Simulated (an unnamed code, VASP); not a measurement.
## One calculation of SiC, two programs

```
Si C
1.0
     3.07853    0.00000    0.00000
    -1.53927    2.66609    0.00000
     0.00000    0.00000   15.10610
Si C
6 6
Direct
  0.00000 0.00000 0.12504
  0.00000 0.00000 0.62504
  0.33333 0.66667 0.29182
  0.66667 0.33333 0.79182
  0.33333 0.66667 0.95830
  0.66667 0.33333 0.45830
  0.00000 0.00000 0.99968
  0.00000 0.00000 0.49968
  0.33333 0.66667 0.16684
  0.66667 0.33333 0.66684
  0.33333 0.66667 0.83331
  0.66667 0.33333 0.33331
```

Alike in both runs: functional r2SCAN; k mesh 8 × 8 × 2; no spin polarisation.

The unnamed code relaxed the structure, and its values are those at the end. VASP's run is a single point on that final structure, the one shown.

|  | VASP | unnamed code |
| --- | --- | --- |
| version | VASP 6.6.1 | unnamed code |
| potentials or method | VASP PAW PBE potentials, release 64 (Si, C) | scalar-relativistic, plane waves, PAW |
| plane-wave cutoff (eV) | 520 | 500 |
| occupations | gaussian, width 0.01 eV | fixed |
| valence electrons in the cell | 48 | 48 |

VASP gave:

```
pressure (GPa) : -0.2
```

Q: What did the unnamed code give for the same quantities?

A: Pressure (GPa): 0.0.

VASP's potentials were made for PBE, not for r2SCAN.

How long it took:

- unnamed code: 25 s of wall time on 2 threads of an Intel Xeon at 2.3 GHz, started by `dft run input.yaml --threads 2 --pin off --max-ram 8192MiB --backend cpu --events-out ev --progress --plain --runs-dir out`.

Each run was timed once on a host shared with other jobs, which can slow it. The unnamed code's time covers its whole relaxation, of 5 steps. The unnamed code was a development build. These times show the scale of the cost.
